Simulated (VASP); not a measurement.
A run of VASP 6.6.1:

INCAR

```
SYSTEM = Sn2C
ALGO = Normal ; EDIFF = 1E-6
ENCUT = 600 ; GGA = PE
GGA_COMPAT = .False. ; ISIF = 2
ISMEAR = 0 ; LASPH = .True.
LCHARG = .True. ; LELF = .True.
LREAL = .False. ; LVHAR = .True.
LWAVE = .False. ; NBANDS = 23
NELM = 120 ; PREC = Accurate
SIGMA = 0.2
```

File KPOINTS:

```
k-points
0
Gamma
  5 5 5
  0 0 0
```

File POSCAR:

```
Sn2C
1.0
    0.0000000000      3.1968436190      3.1968436190
    3.1968436190      0.0000000000      3.1968436190
    3.1968436190      3.1968436190      0.0000000000
Sn C
2 1
Direct
    0.2500000000      0.2500000000      0.2500000000
    0.7500000000      0.7500000000      0.7500000000
    0.5000000000      0.5000000000      0.5000000000
```

Potentials or basis: VASP PAW PBE potentials, release 64 (Sn_d, C).

The run is started by

```sh
$ cat potpaw_PBE.64/Sn_d/POTCAR potpaw_PBE.64/C/POTCAR > POTCAR
$ mpirun -np 1 vasp_std > vasp.out
```

Hardware: 1 thread of Intel Xeon 8481C, on a shared host.

Question: How long does it take, and how much memory?

Answer: Wall time 45 s on 1 thread of Intel Xeon 8481C (shared host), peak memory 0.2 GiB. Counts: scf iterations 14, k points 10.
